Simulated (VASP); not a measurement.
Write the native input for VASP 6.6.1 that does the following.

```
Task                   : relaxation of cell and atoms
Functional             : PBE
Potentials or basis    : VASP PAW PBE potentials, release 64 (P)
Cutoff                 : 600 eV
k mesh                 : 8 × 4 × 2
Occupations            : gaussian, width 0.2 eV
Spin                   : no spin polarisation
Dipole correction      : no
Further INCAR settings : ALGO = Normal; EDIFF = 1e-06; IBRION = 2; EDIFFG = -0.025; NSW = 80; ISIF = 3
```

The structure of P lies in POSCAR:

```
P
1.0
   -0.0253470925     -0.0156513456      2.4319886319
    5.7298714600      0.0574965222     -0.0606473537
    0.1149930445     11.4411567596     -0.0748971654
P
8
Direct
    0.0062081053      0.6994743917      0.5013471658
    0.0210181765      0.7035001899      0.0052339447
   -0.0191208446      0.2862611614      0.4999613499
    0.0090601427      0.3026419829      0.0029945721
   -0.0089478958      0.0108674850      0.3508721905
    0.0133694161     -0.0001297385      0.8487921137
   -0.0538171228     -0.0004100087      0.1485791474
    0.0322300225     -0.0022054636      0.6422195159
```

One way to write it, as run:

INCAR

```
PREC     = Accurate       # precision mode
ENCUT    = 600            # plane-wave cutoff, eV
EDIFF    = 1E-6           # SCF threshold, eV
ISMEAR   = 0              # smearing method
SIGMA    = 0.2            # smearing width, eV
LREAL    = False          # projectors in reciprocal space
LASPH    = True           # aspherical terms in the spheres
NELM     = 80             # most SCF steps
ALGO     = Normal         # electronic algorithm
ISIF     = 3              # what is computed and relaxed
LWAVE    = False          # write WAVECAR
LCHARG   = False          # write CHGCAR
GGA      = PE             # functional
IBRION   = 2              # ionic algorithm
NSW      = 80             # ionic steps
EDIFFG   = -0.025         # ionic threshold
```

KPOINTS

```
regular mesh
0
Gamma
  8 4 2
```

Potentials or basis: VASP PAW PBE potentials, release 64 (P).

Command:

```bash
$ cat potpaw_PBE.64/P/POTCAR > POTCAR
$ mpirun -np 1 vasp_std > vasp.out
```

Results of the run:

* Relaxed volume: 19.55 Å³/atom
* Relaxed cell: a = 2.399 Å, b = 5.729 Å, c = 11.461 Å, α = 83.12°, β = 89.95°, γ = 89.99°
* Space group after relaxing (to 0.1 Å): Cmmm (No. 65)
* Energy gained by relaxing: 21.7 meV/atom
* Ionic steps: 25
* Pressure after relaxing: 0.1 GPa
* Largest force after relaxing: 0.021 eV/Å
* Band gap on the k mesh: zero (bands 20 and 21 overlap by 4.21 eV)

Wall time 26 min on 1 thread of Intel(R) Xeon(R) Platinum 8488C (Sapphire Rapids), on a shared host, peak memory 0.35 GiB.
